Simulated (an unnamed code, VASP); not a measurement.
**One calculation of Ti3Al2, two programs**

```xyz
5
Lattice="5.0790 0.0000 0.0000 0.0000 5.0790 0.0000 0.0000 0.0000 4.6480" Properties=species:S:1:pos:R:3 pbc="T T T"
Ti    2.5395    2.5395    1.2298
Ti    2.5395    2.5395    3.4182
Ti    0.0000    0.0000    2.3240
Al    0.0000    2.5395    2.3240
Al    2.5395    0.0000    2.3240
```

Alike in both runs: functional PBE; k mesh 4 × 4 × 4; occupations gaussian, width 0.2 eV; no spin polarisation.

The unnamed code relaxed the structure, and its values are those at the end. VASP's run is a single point on that final structure, the one shown.

```csv
,VASP,unnamed code
version,VASP 6.6.1,unnamed code
potentials or method,"VASP PAW PBE potentials, release 64 (Ti_sv, Al)","scalar-relativistic, plane waves, PAW"
plane-wave cutoff (eV),520,420
valence electrons in the cell,42,42
```

|  | VASP | unnamed code | unnamed code less VASP |
| --- | --- | --- | --- |
| gap on the k mesh at the Fermi level (eV) | none | none | - |
| pressure (GPa) | 0.4 | 0.3 | -0.05 |
| rms of the force components (eV/Å) | 0.031 | 0.002 | -0.0289 |

A gap of «none» marks a metal or a gap that the smearing closes.

Run times:

- unnamed code: 74 s of wall time on 1 thread of an Intel Xeon at 2.5 GHz (Skylake/Cascade Lake), started by `dft run input.yaml --threads 1 --pin off --max-ram 2560MiB --backend cpu --events-out ev --progress --plain --runs-dir out`.

Each time is that of a single run on a host shared with other jobs, which can slow it. The unnamed code's time covers its whole relaxation, of 9 steps. The unnamed code was a development build. These times show the scale of the cost.
